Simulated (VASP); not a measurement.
# Al (I4/mmm) in VASP: single point with LDA

Aim: the single point of Al with LDA.

All numbers are computed with VASP 6.6.1; they aren't measurements. Logs are shortened: lines on timing, memory, paths and dates and some standing lists are left out, and cuts for length are marked.

## 1. The cell of the first run

Symmetry: I4/mmm, No. 139, tetragonal system. The conventional cell has a = 4.442 Å, b = 4.442 Å, c = 11.084 Å, α = 90.00°, β = 90.00°, γ = 90.00°. Within 3.6 Å of Al (site symmetry -4m2) lie 8 Al at 2.75 to 3.14 Å. Within 3.1 Å of Al (site symmetry 4mm) lie 5 Al at 2.31 to 2.75 Å.

## 2. Single point, LDA

Contents of INCAR:

```
ALGO = Normal ; EDIFF = 1E-6
ENCUT = 500 ; GGA = CA
GGA_COMPAT = F ; ISIF = 2
ISMEAR = -1 ; LASPH = T
LCHARG = F ; LREAL = F
LWAVE = F ; NBANDS = 14
NELM = 120 ; PREC = Accurate
SIGMA = 0.1
```

Contents of KPOINTS:

```
k-points
0
Gamma
  7 7 7
```

Contents of POSCAR:

```
Al
1.0
   -2.2212000000      2.2212000000      5.5418000000
    2.2212000000     -2.2212000000      5.5418000000
    2.2212000000      2.2212000000     -5.5418000000
Al
4
Direct
    0.7500000000      0.2500000000      0.5000000000
    0.2500000000      0.7500000000      0.5000000000
    0.3957200000      0.3957200000      0.0000000000
    0.6042800000      0.6042800000      0.0000000000
```

Potentials or basis: VASP PAW LDA potentials, release 64 (Al).

The run is started by

```bash
$ cat potpaw_LDA.64/Al/POTCAR > POTCAR
$ mpirun -np 1 vasp_std > vasp.out
```

OUTCAR:

```text
EDIFF = 1E-6
   ENCUT = 500
   GGA = CA
   ISIF = 2
   ISMEAR = -1
   LASPH = T
   LREAL = F
   NELM = 120
   PREC = Accurate

 ion  position               nearest neighbor table
   1  0.750  0.250  0.500-   3 2.75   4 2.75   3 2.75   4 2.75   2 3.14   2 3.14   2 3.14   2 3.14

   2  0.250  0.750  0.500-   3 2.75   4 2.75   3 2.75   4 2.75   1 3.14   1 3.14   1 3.14   1 3.14

   3  0.396  0.396  0.000-   4 2.31   2 2.75   1 2.75   2 2.75   1 2.75
   4  0.604  0.604  0.000-   3 2.31   1 2.75   2 2.75   1 2.75   2 2.75

  LATTYP: Found a body centered tetragonal cell.
 ALAT       =     4.4424000000
 C/A-ratio  =     2.4949576805

  Lattice vectors:

 A1 = (  -2.2212000000,   2.2212000000,   5.5418000000)
 A2 = (   2.2212000000,  -2.2212000000,   5.5418000000)
 A3 = (   2.2212000000,   2.2212000000,  -5.5418000000)

Analysis of symmetry for initial positions (statically):
=====================================================================
 Subroutine PRICEL returns:
 Original cell was already a primitive cell.

 Routine SETGRP: Setting up the symmetry group for a
 body centered tetragonal supercell.

 Subroutine GETGRP returns: Found 16 space group operations
 (whereof 16 operations were pure point group operations)
 out of a pool of 16 trial point group operations.

The static configuration has the point symmetry D_4h.

Analysis of symmetry for dynamics (positions and initial velocities):
=====================================================================
 Subroutine PRICEL returns:
 Original cell was already a primitive cell.

 Routine SETGRP: Setting up the symmetry group for a
 body centered tetragonal supercell.

 Subroutine GETGRP returns: Found 16 space group operations
 (whereof 16 operations were pure point group operations)
 out of a pool of 16 trial point group operations.

The dynamic configuration has the point symmetry D_4h.

 Subroutine INISYM returns: Found 16 space group operations
 (whereof 16 operations are pure point group operations),
 and found     1 'primitive' translations

----------------------------------------------------------------------------------------

                                     Primitive cell

  volume of cell :     109.3670

  direct lattice vectors                    reciprocal lattice vectors
    -2.221200000  2.221200000  5.541800000     0.000000000  0.225103548  0.090223393
     2.221200000 -2.221200000  5.541800000     0.225103548  0.000000000  0.090223393
[... 102 lines left out ...]
   EMIN   =  10.00;   EMAX   =-10.00  energy-range for DOS
   EFERMI =   0.00;   METHOD = LEGACY
   ISMEAR =    -1;   SIGMA  =   0.10  broadening in eV -4-tet -1-fermi 0-gaus
   EFERMI_NEDOS =   21; number of points for ismear=-14 and -15
   IALGO  =     38    algorithm
   IMIX   =      4    mixing-type and parameters
     AMIX     =   0.40;   BMIX     =  1.00
     AMIX_MAG =   1.60;   BMIX_MAG =  1.00
  volume/ion in A,a.u.               =      27.34       184.51
  Fermi-wavevector in a.u.,A,eV,Ry     =   0.783742  1.481058  8.357402  0.614252
  Thomas-Fermi vector in A             =   1.887733
   LORBIT       =      0    0 simple, 1 ext, 2 COOP (PROOUT), +10 PAW based schemes
   GGA     = CA    functional components
   LHFCALC =     F    Hartree Fock is set to
   AEXX    =    0.0000 exact exchange contribution
   IVDW    =     0    specifies the selected vdW correction
   LEPSILON=     F    determine dielectric tensor
   LRPA    =     F    only Hartree local field effects (RPA)
 non-spin polarized calculation
  energy-cutoff  :      500.00
  volume of cell :      109.37
 maximum number of plane-waves:      2796
   NGX = 23   NGY = 23   NGZ = 23

 number of electron      12.0000000 magnetization

 Free energy of the ion-electron system (eV)
  ---------------------------------------------------
  ext. energy  EPLUGINS =         0.00000000
  ---------------------------------------------------
  free energy    TOTEN  =       -14.44642054 eV

  energy without entropy =      -14.36529523  energy(sigma->0) =      -14.40585788

 E-fermi :   2.7456     XC(G=0):  -8.1906

 val. band max:        2.7315703225   @ k =  -0.4286   0.4286   0.2857
 cond. band min:       2.7552977437   @ k =  -0.4286   0.4286   0.1429
 fundamental gap:      0.0237274212
 Fermi energy:         2.7455873853

 k-point     1 :       0.0000    0.0000    0.0000
  band No.  band energies     occupation
      1      -5.6201      2.00000
      2      -0.9832      2.00000
      3      -0.6912      2.00000
      4       1.7244      1.99993
      5       1.7244      1.99993
      6       2.1468      1.99499
      7       3.9383      0.00001
      8       3.9383      0.00001
      9       4.3907      0.00000
     10       5.1306      0.00000
     11       6.8044      0.00000
     12       8.9229      0.00000
     13       8.9229      0.00000
     14       9.0036      0.00000
[... 377 lines left out ...]
      1      -3.2575      2.00000
      2      -3.1780      2.00000
      3      -1.4469      2.00000
      4       0.4712      2.00000
      5       0.5516      2.00000
      6       1.9611      1.99922
      7       2.7553      0.95149
      8       5.0330      0.00000
      9       5.2417      0.00000
     10       6.1346      0.00000
     11       7.6817      0.00000
     12       8.1092      0.00000
     13       8.5383      0.00000
     14       8.9164      0.00000

 [... further k-points ...]

------------------------ aborting loop because EDIFF is reached ----------------------------------------

  FORCE on cell =-STRESS in cart. coord.  units (eV):
  Direction    XX          YY          ZZ          XY          YZ          ZX
  --------------------------------------------------------------------------------------
  -------------------------------------------------------------------------------------
  Total       -4.6989610     -4.6989610      3.4838071      0.0000000      0.0000000     -0.0000000
  in kB      -68.8376838    -68.8376838     51.0362221      0.0000000      0.0000000     -0.0000000
  external PRESSURE =     -28.8797152 kB  Pullay stress =       0.0000000 kB

 VOLUME and BASIS-vectors are now :
 -----------------------------------------------------------------------------
  energy-cutoff  :      500.00
  volume of cell :      109.37
      direct lattice vectors                 reciprocal lattice vectors
    -2.221200000  2.221200000  5.541800000     0.000000000  0.225103548  0.090223393
     2.221200000 -2.221200000  5.541800000     0.225103548  0.000000000  0.090223393
     2.221200000  2.221200000 -5.541800000     0.225103548  0.225103548  0.000000000

 POSITION                                       TOTAL-FORCE (eV/Angst)
 -----------------------------------------------------------------------------------
     -0.00000      2.22120      2.77090        -0.000000     -0.000000      0.000000
      2.22120     -0.00000      2.77090        -0.000000     -0.000000      0.000000
      0.00000      0.00000      4.38600        -0.000000     -0.000000     -2.020359
      0.00000      0.00000      6.69760         0.000000      0.000000      2.020359
 -----------------------------------------------------------------------------------
    total drift:                                0.000000     -0.000000      0.000000

  FREE ENERGIE OF THE ION-ELECTRON SYSTEM (eV)
  ---------------------------------------------------
  free  energy   TOTEN  =       -14.4464205361 eV

  energy  without entropy=      -14.3652952315  energy(sigma->0) =      -14.40585788
```

Wall time 34 s (1 thread of Intel Xeon 6975P-C (Granite Rapids), shared host); peak memory 0.24 GiB.

Results:

```
Free energy            : -14.4464 eV
Pressure               : -2.9 GPa
Largest force          : 2.020 eV/Å
Band gap on the k mesh : zero (band 6 reaches 3.93 eV, above the bottom of band 7 at 1.85 eV)
```

Forces on the atoms (eV/Å):
```
Al   0.000  0.000  0.000
Al   0.000  0.000  0.000
Al   0.000  0.000 -2.020
Al   0.000  0.000  2.020
```

Stress tensor (GPa, compression positive):
```
-6.88  0.00  0.00
 0.00 -6.88  0.00
 0.00  0.00  5.10
```

Levels at points of the mesh, in eV from the Fermi level:
| k point | band 4 | band 5 | band 6 | band 7 | band 8 | band 9 |
| --- | --- | --- | --- | --- | --- | --- |
| (0.00, 0.00, 0.00) | -1.02 | -1.02 | -0.60 | 1.19 | 1.19 | 1.65 |

Caveat: forces of over 1 eV/Å act on the atoms, so gaps and moduli don't describe the material at rest.
